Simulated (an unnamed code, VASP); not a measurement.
# One calculation of SnO2, two programs

```
Sn O
1.0
    -2.00550    2.00550    5.12274
     2.00550   -2.00550    5.12274
     2.00550    2.00550   -5.12274
Sn O
2 4
Direct
  0.75000 0.25000 0.50000
  0.00000 0.00000 0.00000
  0.52357 0.74047 0.78310
  0.95292 0.45292 0.50000
  0.20292 0.20292 0.00000
  0.54708 0.04708 0.50000
```

Alike in both runs: task single point; functional PBEsol; k mesh 10 × 10 × 10; occupations gaussian, width 0.05 eV; no spin polarisation.

|  | VASP | unnamed code |
| --- | --- | --- |
| version | VASP 6.6.1 | unnamed code |
| potentials or method | VASP PAW PBE potentials, release 64 (Sn_d, O) | scalar-relativistic, plane waves, PAW |
| plane-wave cutoff (eV) | 520 | 420 |
| valence electrons in the cell | 52 | 52 |

The unnamed code gave:

| Quantity | Value |
| --- | --- |
| gap on the k mesh at the Fermi level (eV) | 0.07 |
| least direct gap on the mesh (eV) | 0.22 |
| pressure (GPa) | -2.0 |
| traceless stress, the component that is largest in VASP (GPa) | -1.36 |
| rms of the force components (eV/Å) | 1.311 |

**Question.** Estimate VASP's values.

**Answer.** gap on the k mesh at the Fermi level (eV): 0.05; least direct gap on the mesh (eV): 0.21; pressure (GPa): -1.4; traceless stress, the component that is largest in VASP (GPa): -1.36; rms of the force components (eV/Å): 1.303.

VASP's potentials were made for PBE, not for PBEsol, and the unnamed code warns of the same on its side. Atom by atom the forces differ by 0.024 eV/Å (rms over components).

How long it took:

- unnamed code: 86 s of wall time on 2 threads of an Arm Neoverse N1, started by `dft run input.yaml --threads 2 --pin off --max-ram 4096MiB --backend cpu --events-out ev --progress --plain --runs-dir out`.

Each time is that of a single run on a shared host, so it is rough. A time includes anything else that the run computed. The unnamed code was a development build.
